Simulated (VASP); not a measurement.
# MoH6 (Im-3m) in VASP: relaxation of cell and atoms with PBE

Aim: the relaxation of cell and atoms of MoH6 with PBE.

All numbers are computed with VASP 6.6.1; they aren't measurements. Logs are shortened: lines on timing, memory, paths and dates and some standing lists are left out, and cuts for length are marked.

## Step 1: The cell of the first run

It takes space group Im-3m (No. 229, cubic). Conventional cell: a = 5.561 Å, b = 5.561 Å, c = 5.561 Å, α = 90.00°, β = 90.00°, γ = 90.00°. H (site symmetry 4mm) has 1 Mo at 1.62 Å within 2.2 Å. Mo (site symmetry m-3m) has 6 H at 1.62 Å within 2.2 Å.

The cell was generated, and may not be a known phase.

## Step 2: Relaxation of cell and atoms, PBE

Input file INCAR:

```
PREC = Accurate ; ENCUT = 500
EDIFF = 1E-7 ; ISMEAR = 0
SIGMA = 0.15 ; LREAL = False
LASPH = True ; NELM = 120
ALGO = Normal ; ISIF = 3
LWAVE = False ; LCHARG = False
GGA = PE ; IBRION = 2
NSW = 36 ; EDIFFG = -0.08
GGA_COMPAT = False ; NELMIN = 4
```

Input file KPOINTS:

```
Automatic mesh
0
Gamma
  3 3 3
```

Input file POSCAR:

```
MoH6
1.0
   -2.7806862700      2.7806862700      2.7806862700
    2.7806862700     -2.7806862700      2.7806862700
    2.7806862700      2.7806862700     -2.7806862700
H Mo
6 1
Direct
    0.0000000000      0.2915476600      0.2915476600
    0.0000000000      0.7084523400      0.7084523400
    0.2915476600      0.0000000000      0.2915476600
    0.7084523400      0.0000000000      0.7084523400
    0.2915476600      0.2915476600      0.0000000000
    0.7084523400      0.7084523400      0.0000000000
    0.0000000000      0.0000000000      0.0000000000
```

Potentials or basis: VASP PAW PBE potentials, release 64 (H, Mo_sv).

Command:

```sh
$ cat potpaw_PBE.64/H/POTCAR potpaw_PBE.64/Mo_sv/POTCAR > POTCAR
$ mpirun -np 1 vasp_std > vasp.out
```

OUTCAR:

```text
PREC = Accurate
   ENCUT = 500
   EDIFF = 1E-7
   ISMEAR = 0
   LREAL = False
   LASPH = True
   NELM = 120
   ISIF = 3
   GGA = PE
   IBRION = 2
   NSW = 36
   EDIFFG = -0.08
   NELMIN = 4

 ion  position               nearest neighbor table
   1  0.000  0.292  0.292-   7 1.62
   2  0.000  0.708  0.708-   7 1.62
   3  0.292  0.000  0.292-   7 1.62
   4  0.708  0.000  0.708-   7 1.62
   5  0.292  0.292  0.000-   7 1.62
   6  0.708  0.708  0.000-   7 1.62
   7  0.000  0.000  0.000-   1 1.62   2 1.62   3 1.62   4 1.62   5 1.62   6 1.62

  LATTYP: Found a body centered cubic cell.
 ALAT       =     5.5613725400

  Lattice vectors:

 A1 = (  -2.7806862700,   2.7806862700,   2.7806862700)
 A2 = (   2.7806862700,  -2.7806862700,   2.7806862700)
 A3 = (   2.7806862700,   2.7806862700,  -2.7806862700)

Analysis of symmetry for initial positions (statically):
=====================================================================
 Subroutine PRICEL returns:
 Original cell was already a primitive cell.

 Routine SETGRP: Setting up the symmetry group for a
 body centered cubic supercell.

 Subroutine GETGRP returns: Found 48 space group operations
 (whereof 48 operations were pure point group operations)
 out of a pool of 48 trial point group operations.

The static configuration has the point symmetry O_h .

Analysis of symmetry for dynamics (positions and initial velocities):
=====================================================================
 Subroutine PRICEL returns:
 Original cell was already a primitive cell.

 Routine SETGRP: Setting up the symmetry group for a
 body centered cubic supercell.

 Subroutine GETGRP returns: Found 48 space group operations
 (whereof 48 operations were pure point group operations)
 out of a pool of 48 trial point group operations.

The dynamic configuration has the point symmetry O_h .

 Subroutine INISYM returns: Found 48 space group operations
 (whereof 48 operations are pure point group operations),
 and found     1 'primitive' translations

----------------------------------------------------------------------------------------

                                     Primitive cell

  volume of cell :      86.0035

  direct lattice vectors                    reciprocal lattice vectors
    -2.780686270  2.780686270  2.780686270     0.000000000  0.179811727  0.179811727
     2.780686270 -2.780686270  2.780686270     0.179811727  0.000000000  0.179811727
     2.780686270  2.780686270 -2.780686270     0.179811727  0.179811727  0.000000000
[... 74 lines left out ...]
   LREAL  =      F    real-space projection
   EDIFFG = -.8E-01   stopping-criterion for IOM
   NSW    =     36    number of steps for IOM
   IBRION =      2    ionic relax: 0-MD 1-quasi-New 2-CG
   NFREE  =      1    steps in history (QN), initial steepest desc. (CG)
   ISIF   =      3    stress and relaxation
   ISYM   =      2    0-nonsym 1-usesym 2-fastsym
   POTIM  = 0.5000    time-step for ionic-motion
   TEBEG  =    0.0;   TEEND  =   0.0 temperature during run
   PSTRESS=    0.0 pullay stress
   NELECT =      20.0000    total number of electrons
   NUPDOWN=      -1.0000    fix difference up-down
   EMIN   =  10.00;   EMAX   =-10.00  energy-range for DOS
   EFERMI =   0.00;   METHOD = LEGACY
   ISMEAR =     0;   SIGMA  =   0.15  broadening in eV -4-tet -1-fermi 0-gaus
   EFERMI_NEDOS =   21; number of points for ismear=-14 and -15
   IALGO  =     38    algorithm
   IMIX   =      4    mixing-type and parameters
     AMIX     =   0.40;   BMIX     =  1.00
     AMIX_MAG =   1.60;   BMIX_MAG =  1.00
  volume/ion in A,a.u.               =      12.29        82.91
  Fermi-wavevector in a.u.,A,eV,Ry     =   1.006730  1.902443 13.789566  1.013504
  Thomas-Fermi vector in A             =   2.139490
   LORBIT       =      0    0 simple, 1 ext, 2 COOP (PROOUT), +10 PAW based schemes
   GGA     = PE    functional components
   LHFCALC =     F    Hartree Fock is set to
   AEXX    =    0.0000 exact exchange contribution
   IVDW    =     0    specifies the selected vdW correction
   LEPSILON=     F    determine dielectric tensor
   LRPA    =     F    only Hartree local field effects (RPA)
 conjugate gradient relaxation of ions
 non-spin polarized calculation
 Gauss-broadening in eV      SIGMA  =   0.15
  energy-cutoff  :      500.00
  volume of cell :       86.00
 maximum number of plane-waves:      2186
   NGX = 17   NGY = 17   NGZ = 17

--------------------------------------- Ionic step        1  -------------------------------------------

 number of electron      19.9999997 magnetization

 Free energy of the ion-electron system (eV)
  ---------------------------------------------------
  ext. energy  EPLUGINS =         0.00000000
  ---------------------------------------------------
  free energy    TOTEN  =       -19.56698183 eV

  energy without entropy =      -19.43502194  energy(sigma->0) =      -19.50100188

------------------------ aborting loop because EDIFF is reached ----------------------------------------

  FORCE on cell =-STRESS in cart. coord.  units (eV):
  Direction    XX          YY          ZZ          XY          YZ          ZX
  --------------------------------------------------------------------------------------
  -------------------------------------------------------------------------------------
  Total        7.2225023      7.2225023      7.2225023     -0.0000000     -0.0000000     -0.0000000
  in kB      134.5495665    134.5495665    134.5495665     -0.0000000     -0.0000000     -0.0000000
  external PRESSURE =     134.5495665 kB  Pullay stress =       0.0000000 kB
[... 245 lines left out ...]
      1     -56.3959      2.00000
      2     -30.5807      2.00000
      3     -30.5705      2.00000
      4     -30.5705      2.00000
      5      -5.2866      2.00000
      6      -4.6367      2.00000
      7      -1.6061      2.00000
      8       3.0354      2.00000
      9       3.7537      1.99750
     10       3.7537      1.99750
     11       4.6028      0.00000
     12       7.2145      0.00000
     13       7.2145      0.00000
     14       7.8888      0.00000

[... ionic steps 4 to 16 ...]

--------------------------------------- Ionic step       17  -------------------------------------------

 number of electron      19.9999999 magnetization

------------------------ aborting loop because EDIFF is reached ----------------------------------------
[... 77 lines left out ...]
--------------------------------------- Ionic step       19  -------------------------------------------

 number of electron      20.0000000 magnetization

 Free energy of the ion-electron system (eV)
  ---------------------------------------------------
  ext. energy  EPLUGINS =         0.00000000
  ---------------------------------------------------
  free energy    TOTEN  =       -25.30018112 eV

  energy without entropy =      -25.27564931  energy(sigma->0) =      -25.28791521

 E-fermi :   2.9897     XC(G=0):  -9.8527

 val. band max:        2.8338568999   @ k =  -0.3333   0.3333   0.3333
 cond. band min:       3.1214157861   @ k =   0.3333   0.3333   0.0000
 fundamental gap:      0.2875588862
 Fermi energy:         2.9896799767
[... 100 lines left out ...]
  FREE ENERGIE OF THE ION-ELECTRON SYSTEM (eV)
  ---------------------------------------------------
  free  energy   TOTEN  =       -25.3001811163 eV

  energy  without entropy=      -25.2756493090  energy(sigma->0) =      -25.28791521

 reached required accuracy - stopping structural energy minimisation
```

CONTCAR:

```text
MoH6
   1.00000000000000
    -2.3132595637961368    2.3132595637961368    2.3132595637961368
     2.3132595637961368   -2.3132595637961368    2.3132595637961368
     2.3132595637961368    2.3132595637961368   -2.3132595637961368
  H               Mo
     6     1
Direct
     0.0000000000000000    0.4053085118796844    0.4053085118796844
     0.0000000000000000    0.5946914881203156    0.5946914881203156
     0.4053085118796844    1.0000000000000000    0.4053085118796844
     0.5946914881203156    1.0000000000000000    0.5946914881203156
     0.4053085118796845    0.4053085118796845    0.0000000000000000
     0.5946914881203156    0.5946914881203156    0.0000000000000000
     0.0000000000000000    1.0000000000000000    0.0000000000000000

  0.00000000E+00  0.00000000E+00  0.00000000E+00
  0.00000000E+00  0.00000000E+00  0.00000000E+00
  0.00000000E+00  0.00000000E+00  0.00000000E+00
  0.00000000E+00  0.00000000E+00  0.00000000E+00
  0.00000000E+00  0.00000000E+00  0.00000000E+00
  0.00000000E+00  0.00000000E+00  0.00000000E+00
  0.00000000E+00  0.00000000E+00  0.00000000E+00
```

It took 2.6 min on 1 thread of Intel Xeon (Emerald Rapids), shared host; peak memory 0.22 GiB.

What came out:

- Free energy: -25.3002 eV
- Relaxed volume: 7.07 Å³/atom
- Relaxed cell: a = 4.007 Å, b = 4.007 Å, c = 4.007 Å, α = 109.47°, β = 109.47°, γ = 109.47°
- Space group after relaxing (to 0.1 Å): Im-3m (No. 229)
- Pressure after relaxing: 0.1 GPa
- Largest force after relaxing: 0.068 eV/Å
- Band gap on the k mesh: 0.29 eV (least direct gap 0.65 eV)

Forces on the atoms (eV/Å):
```
H    0.068  0.000  0.000
H   -0.068  0.000  0.000
H    0.000  0.068  0.000
H    0.000 -0.068  0.000
H    0.000  0.000  0.068
H    0.000  0.000 -0.068
Mo   0.000  0.000  0.000
```

Final structure:
```xyz
7
Lattice="-2.3133 2.3133 2.3133 2.3133 -2.3133 2.3133 2.3133 2.3133 -2.3133" Properties=species:S:1:pos:R:3 pbc="T T T"
H     1.8752    0.0000    0.0000
H     2.7514    0.0000    0.0000
H     2.3133   -0.4381    2.3133
H     2.3133    0.4381    2.3133
H     0.0000    0.0000    1.8752
H     0.0000    0.0000    2.7514
Mo    2.3133   -2.3133    2.3133
```

Levels at points of the mesh, in eV from the valence-band top:
| k point | band 6 | band 7 | band 8 | band 9 | band 10 | band 11 | band 12 | band 13 | band 14 |
| --- | --- | --- | --- | --- | --- | --- | --- | --- | --- |
| (0.00, 0.00, 0.00) | -5.89 | -5.89 | -0.15 | -0.15 | -0.15 | 3.64 | 5.20 | 5.20 | 5.20 |

Caveat: the k points lie up to 0.64 Å⁻¹ apart in the final cell; the volume moved by over 15 % at a fixed basis, so the end points are rough; an odd mesh through Γ misses points on the zone boundary, where band edges can lie; the relaxation stopped at a loose force limit of 0.08 eV/Å, so its end isn't a converged minimum.
